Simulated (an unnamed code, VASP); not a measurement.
**One calculation of Br, two programs**

```
Br
1.0
    -1.35055    1.35055    3.89430
     1.35055   -1.35055    3.89430
     1.35055    1.35055   -3.89430
Br
1
Direct
  0.00000 0.00000 0.00000
```

Alike in both runs: task single point; functional PBE; dispersion D3(BJ); k mesh 22 × 22 × 22; occupations gaussian, width 0.15 eV; no spin polarisation.

```csv
,VASP,unnamed code
version,VASP 6.6.1,unnamed code
potentials or method,"VASP PAW PBE potentials, release 64 (Br)","scalar-relativistic, plane waves, PAW"
plane-wave cutoff (eV),520,420
valence electrons in the cell,7,7
```

```tsv
	VASP	unnamed code	unnamed code less VASP
gap on the k mesh at the Fermi level (eV)	none	none	-
pressure (GPa)	6.6	6.6	-0.01
traceless stress, the component that is largest in VASP (GPa)	-7.88	-7.86	+0.020
```

A gap of «none» marks a metal or a gap that the smearing closes.

Run times:

|  | VASP | unnamed code |
| --- | --- | --- |
| wall time | not given | 5.1 s |
| run on | 1 core | 1 thread |
| processor | Intel Xeon Platinum 8259CL (Skylake/Cascade Lake) | Intel Xeon 6975P-C (Granite Rapids) |
| launch command | `mpirun -np 1 vasp_std > vasp.out` | `dft run input.yaml --threads 1 --pin off --max-ram 2048MiB --backend cpu --events-out ev --progress --plain --runs-dir out` |

Each time is that of a single run on a host shared with other jobs, which can slow it. A time includes anything else that the run computed. The unnamed code was a development build.
